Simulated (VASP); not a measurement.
# Bi (P6_3/mmc) in VASP: single point with PBEsol

Aim: the single point of Bi with PBEsol.

Program: VASP 6.6.1. These are calculated values, not measurements. Logs are shortened: lines on timing, memory, paths and dates and some standing lists are left out, and cuts for length are marked.

## 1. The cell of the first run

It takes space group P6_3/mmc (No. 194, hexagonal). The conventional cell has a = 3.394 Å, b = 3.394 Å, c = 5.345 Å, α = 90.00°, β = 90.00°, γ = 120.00°. Bi (site symmetry -6m2) has 12 Bi at 3.31 to 3.39 Å within 4.4 Å.

This isn't the form of Bi at room conditions, which is rhombohedral.

## 2. Single point, PBEsol

Input file INCAR:

```
SYSTEM = Bi
PREC = Accurate ; ENCUT = 500
EDIFF = 1E-6 ; ISMEAR = -1
SIGMA = 0.08 ; LREAL = .FALSE.
LASPH = .TRUE. ; NELM = 120
ALGO = Normal ; ISIF = 2
LWAVE = .FALSE. ; LCHARG = .FALSE.
GGA = PS ; NBANDS = 22
GGA_COMPAT = .FALSE.
```

Input file KPOINTS:

```
Automatic mesh
0
G
  13 13 7
  0 0 0
```

Input file POSCAR:

```
Bi
1.0
    3.3939425482      0.0000000000      0.0000000000
   -1.6969712741      2.9392404657      0.0000000000
    0.0000000000      0.0000000000      5.3449069284
Bi
2
Direct
    0.3333333333      0.6666666667      0.2500000000
    0.6666666667      0.3333333333      0.7500000000
```

Potentials or basis: VASP PAW PBE potentials, release 64 (Bi_d).

Started as:

```bash
> cat potpaw_PBE.64/Bi_d/POTCAR > POTCAR
> mpirun -np 1 vasp_std > vasp.out
```

OUTCAR:

```text
SYSTEM = Bi
   PREC = Accurate
   ENCUT = 500
   EDIFF = 1E-6
   ISMEAR = -1
   LREAL = .FALSE.
   LASPH = .TRUE.
   NELM = 120
   ISIF = 2
   GGA = PS

 ion  position               nearest neighbor table
   1  0.333  0.667  0.250-   2 3.31   2 3.31   2 3.31   2 3.31   2 3.31   2 3.31
   2  0.667  0.333  0.750-   1 3.31   1 3.31   1 3.31   1 3.31   1 3.31   1 3.31

  LATTYP: Found a hexagonal cell.
 ALAT       =     3.3939425482
 C/A-ratio  =     1.5748371849

  Lattice vectors:

 A1 = (   3.3939425482,   0.0000000000,   0.0000000000)
 A2 = (  -1.6969712741,   2.9392404657,   0.0000000000)
 A3 = (   0.0000000000,   0.0000000000,   5.3449069284)

Analysis of symmetry for initial positions (statically):
=====================================================================
 Subroutine PRICEL returns:
 Original cell was already a primitive cell.

 Routine SETGRP: Setting up the symmetry group for a
 hexagonal supercell.

 Subroutine GETGRP returns: Found 24 space group operations
 (whereof 12 operations were pure point group operations)
 out of a pool of 24 trial point group operations.

The static configuration has the point symmetry D_3d.
 The point group associated with its full space group is D_6h.

Analysis of symmetry for dynamics (positions and initial velocities):
=====================================================================
 Subroutine PRICEL returns:
 Original cell was already a primitive cell.

 Routine SETGRP: Setting up the symmetry group for a
 hexagonal supercell.

 Subroutine GETGRP returns: Found 24 space group operations
 (whereof 12 operations were pure point group operations)
 out of a pool of 24 trial point group operations.

The dynamic configuration has the point symmetry D_3d.
 The point group associated with its full space group is D_6h.

 Subroutine INISYM returns: Found 24 space group operations
 (whereof 12 operations are pure point group operations),
 and found     1 'primitive' translations

----------------------------------------------------------------------------------------

                                     Primitive cell

  volume of cell :      53.3187

  direct lattice vectors                    reciprocal lattice vectors
     3.393942548  0.000000000  0.000000000     0.294642583  0.170111975  0.000000000
    -1.696971274  2.939240466  0.000000000     0.000000000  0.340223950  0.000000000
     0.000000000  0.000000000  5.344906928     0.000000000  0.000000000  0.187093997

  length of vectors
     3.393942548  3.393942548  5.344906928     0.340223950  0.340223950  0.187093997

  position of ions in fractional coordinates (direct lattice)
     0.333333333  0.666666667  0.250000000
     0.666666667  0.333333333  0.750000000

  ion indices of the primitive-cell ions
   primitive index   ion index
                 1           1
                 2           2

----------------------------------------------------------------------------------------

 KPOINTS: Automatic mesh

Automatic generation of k-mesh.
 Grid dimensions read from file:
 generate k-points for:   13   13    7

 Generating k-lattice:

  Cartesian coordinates                     Fractional coordinates (reciprocal lattice)
     0.022664814  0.013085537  0.000000000     0.076923077  0.000000000  0.000000000
     0.000000000  0.026171073  0.000000000     0.000000000  0.076923077  0.000000000
     0.000000000  0.000000000  0.026727714     0.000000000  0.000000000  0.142857143

  Length of vectors
     0.026171073  0.026171073  0.026727714

  Shift w.r.t. Gamma in fractional coordinates (k-lattice)
     0.000000000  0.000000000  0.000000000

 Subroutine IBZKPT returns following result:
 ===========================================

 Found     84 irreducible k-points:

 Following reciprocal coordinates:
            Coordinates               Weight
  0.000000  0.000000  0.000000      1.000000
  0.076923 -0.000000  0.000000      6.000000
  0.153846 -0.000000  0.000000      6.000000
  0.230769 -0.000000  0.000000      6.000000
  0.307692 -0.000000  0.000000      6.000000
  0.384615  0.000000  0.000000      6.000000
[... 16 lines left out ...]
  0.076923 -0.000000  0.142857     12.000000
  0.153846 -0.000000  0.142857     12.000000
 [... further k-points ...]
   k-points           NKPTS =     84   k-points in BZ     NKDIM =     84   number of bands    NBANDS=     22
   number of dos      NEDOS =    301   number of ions     NIONS =      2
   total plane-waves  NPLWV =  31360
   dimension x,y,z NGX =    28 NGY =   28 NGZ =   40
   dimension x,y,z NGXF=    56 NGYF=   56 NGZF=   80
   ions per type =               2
   NGX,Y,Z   is equivalent  to a cutoff of  13.72, 13.72, 12.44 a.u.
   NGXF,Y,Z  is equivalent  to a cutoff of  27.43, 27.43, 24.88 a.u.
 SYSTEM =  Bi
   PREC   = accura    normal or accurate (medium, high low for compatibility)
   ISTART =      0    job   : 0-new  1-cont  2-samecut
   ICHARG =      2    charge: 1-file 2-atom 10-const
   ISPIN  =      1    spin polarized calculation?
   LNONCOLLINEAR =      F non collinear calculations
   LSORBIT =      F    spin-orbit coupling
   LASPH  =      T    aspherical Exc in radial PAW
   ENCUT  =  500.0 eV  36.75 Ry    6.06 a.u.   6.19  6.19  9.74*2*pi/ulx,y,z
   NELM   =    120;   NELMIN=  2; NELMDL= -5     # of ELM steps
   EDIFF  = 0.1E-05   stopping-criterion for ELM
   LREAL  =      F    real-space projection
   EDIFFG = 0.1E-04   stopping-criterion for IOM
   NSW    =      0    number of steps for IOM
   IBRION =     -1    ionic relax: 0-MD 1-quasi-New 2-CG
   NFREE  =      0    steps in history (QN), initial steepest desc. (CG)
   ISIF   =      2    stress and relaxation
   ISYM   =      2    0-nonsym 1-usesym 2-fastsym
   POTIM  = 0.5000    time-step for ionic-motion
   TEBEG  =    0.0;   TEEND  =   0.0 temperature during run
   PSTRESS=    0.0 pullay stress
   NELECT =      30.0000    total number of electrons
   NUPDOWN=      -1.0000    fix difference up-down
   EMIN   =  10.00;   EMAX   =-10.00  energy-range for DOS
   EFERMI =   0.00;   METHOD = LEGACY
   ISMEAR =    -1;   SIGMA  =   0.08  broadening in eV -4-tet -1-fermi 0-gaus
   EFERMI_NEDOS =   21; number of points for ismear=-14 and -15
   IALGO  =     38    algorithm
   IMIX   =      4    mixing-type and parameters
     AMIX     =   0.40;   BMIX     =  1.00
     AMIX_MAG =   1.60;   BMIX_MAG =  1.00
  volume/ion in A,a.u.               =      26.66       179.91
  Fermi-wavevector in a.u.,A,eV,Ry     =   1.351519  2.554000 24.852433  1.826602
  Thomas-Fermi vector in A             =   2.478934
   LORBIT       =      0    0 simple, 1 ext, 2 COOP (PROOUT), +10 PAW based schemes
   GGA     = PS    functional components
   LHFCALC =     F    Hartree Fock is set to
   AEXX    =    0.0000 exact exchange contribution
   IVDW    =     0    specifies the selected vdW correction
   LEPSILON=     F    determine dielectric tensor
   LRPA    =     F    only Hartree local field effects (RPA)
 non-spin polarized calculation
  energy-cutoff  :      500.00
  volume of cell :       53.32
 maximum number of plane-waves:      1387
 NGX is ok and might be reduce to    28

 number of electron      30.0000010 magnetization

 Free energy of the ion-electron system (eV)
  ---------------------------------------------------
  ext. energy  EPLUGINS =         0.00000000
  ---------------------------------------------------
  free energy    TOTEN  =        -8.24003676 eV

  energy without entropy =       -8.21694891  energy(sigma->0) =       -8.22849283

 E-fermi :   9.9455     XC(G=0): -11.1985

 val. band max:        9.9425256825   @ k =   0.4615   0.0769   0.4286
 cond. band min:       9.9732267787   @ k =   0.4615   0.0000   0.0000
 fundamental gap:      0.0307010962
 Fermi energy:         9.9454695660

 k-point     1 :       0.0000    0.0000    0.0000
  band No.  band energies     occupation
      1     -13.2626      2.00000
      2     -13.2419      2.00000
      3     -13.2151      2.00000
      4     -13.2151      2.00000
      5     -13.1985      2.00000
      6     -13.1985      2.00000
[... 14 lines left out ...]
     21      20.5535      0.00000
     22      21.0567      0.00000

 k-point     2 :       0.0769   -0.0000    0.0000
  band No.  band energies     occupation
      1     -13.2614      2.00000
      2     -13.2448      2.00000
      3     -13.2064      2.00000
      4     -13.2041      2.00000
      5     -13.2031      2.00000
      6     -13.2030      2.00000
[... 14 lines left out ...]
     21      20.1189      0.00000
     22      20.9495      0.00000

 k-point     3 :       0.1538   -0.0000    0.0000
  band No.  band energies     occupation
      1     -13.2758      2.00000
      2     -13.2346      2.00000
      3     -13.2160      2.00000
      4     -13.2151      2.00000
      5     -13.1957      2.00000
      6     -13.1737      2.00000
[... 14 lines left out ...]
     21      19.3858      0.00000
     22      20.1992      0.00000

 k-point     4 :       0.2308   -0.0000    0.0000
  band No.  band energies     occupation
      1     -13.3007      2.00000
      2     -13.2357      2.00000
      3     -13.2310      2.00000
      4     -13.2167      2.00000
      5     -13.1908      2.00000
      6     -13.1308      2.00000
[... 14 lines left out ...]
     21      19.6790      0.00000
     22      20.2934      0.00000

 k-point     5 :       0.3077   -0.0000    0.0000
  band No.  band energies     occupation
      1     -13.3258      2.00000
      2     -13.2586      2.00000
      3     -13.2468      2.00000
      4     -13.2128      2.00000
      5     -13.1731      2.00000
      6     -13.0998      2.00000
[... 417 lines left out ...]
 k-point    22 :       0.0000    0.0000    0.1429
  band No.  band energies     occupation
      1     -13.2607      2.00000
      2     -13.2419      2.00000
      3     -13.2327      2.00000
      4     -13.2327      2.00000
      5     -13.2023      2.00000
      6     -13.2023      2.00000
[... 14 lines left out ...]
     21      19.9920      0.00000
     22      20.7667      0.00000

 k-point    23 :       0.0769   -0.0000    0.1429
  band No.  band energies     occupation
      1     -13.2608      2.00000
      2     -13.2433      2.00000
      3     -13.2308      2.00000
      4     -13.2265      2.00000
      5     -13.1984      2.00000
      6     -13.1914      2.00000
[... 14 lines left out ...]
     21      19.8924      0.00000
     22      20.3722      0.00000

 k-point    24 :       0.1538   -0.0000    0.1429
  band No.  band energies     occupation
      1     -13.2752      2.00000
      2     -13.2391      2.00000
      3     -13.2268      2.00000
      4     -13.2194      2.00000
      5     -13.1917      2.00000
      6     -13.1623      2.00000
[... 14 lines left out ...]
     21      19.1991      0.00000
     22      20.1455      0.00000

 [... further k-points ...]

------------------------ aborting loop because EDIFF is reached ----------------------------------------

  FORCE on cell =-STRESS in cart. coord.  units (eV):
  Direction    XX          YY          ZZ          XY          YZ          ZX
  --------------------------------------------------------------------------------------
  -------------------------------------------------------------------------------------
  Total        3.1461494      3.1461494      3.1540213     -0.0000000     -0.0000000      0.0000000
  in kB       94.5388200     94.5388200     94.7753611     -0.0000000     -0.0000000      0.0000000
  external PRESSURE =      94.6176670 kB  Pullay stress =       0.0000000 kB

 VOLUME and BASIS-vectors are now :
 -----------------------------------------------------------------------------
  energy-cutoff  :      500.00
  volume of cell :       53.32
      direct lattice vectors                 reciprocal lattice vectors
     3.393942548  0.000000000  0.000000000     0.294642583  0.170111975  0.000000000
    -1.696971274  2.939240466  0.000000000     0.000000000  0.340223950  0.000000000
     0.000000000  0.000000000  5.344906928     0.000000000  0.000000000  0.187093997

 POSITION                                       TOTAL-FORCE (eV/Angst)
 -----------------------------------------------------------------------------------
     -0.00000      1.95949      1.33623        -0.000000     -0.000000     -0.000000
      1.69697      0.97975      4.00868         0.000000      0.000000      0.000000
 -----------------------------------------------------------------------------------
    total drift:                               -0.000000      0.000000      0.000000

  FREE ENERGIE OF THE ION-ELECTRON SYSTEM (eV)
  ---------------------------------------------------
  free  energy   TOTEN  =        -8.2400367574 eV

  energy  without entropy=       -8.2169489088  energy(sigma->0) =       -8.22849283
```

It took 82 s on 1 thread of Intel Xeon (Emerald Rapids), shared host; peak memory 0.22 GiB.

Results:

```
Free energy            : -8.2400 eV
Pressure               : 9.5 GPa
Band gap on the k mesh : zero (bands 15 and 16 overlap by 7.11 eV)
```

Levels at points of the mesh, in eV from the Fermi level:
```tsv
k point	band 11	band 12	band 13	band 14	band 15	band 16	band 17	band 18	band 19	band 20
(0.00, 0.00, 0.00)	-14.86	-10.76	-6.27	3.56	3.56	5.63	5.63	6.77	7.21	7.98
```

Caveat: the cell stands under pressure; the PAW data sets were made with another functional, which shifts forces and pressure a little; spin-orbit coupling is left out, which moves the levels of the heavy elements.

The gap in the log of VASP goes by the Fermi energy; the results here count the filled bands.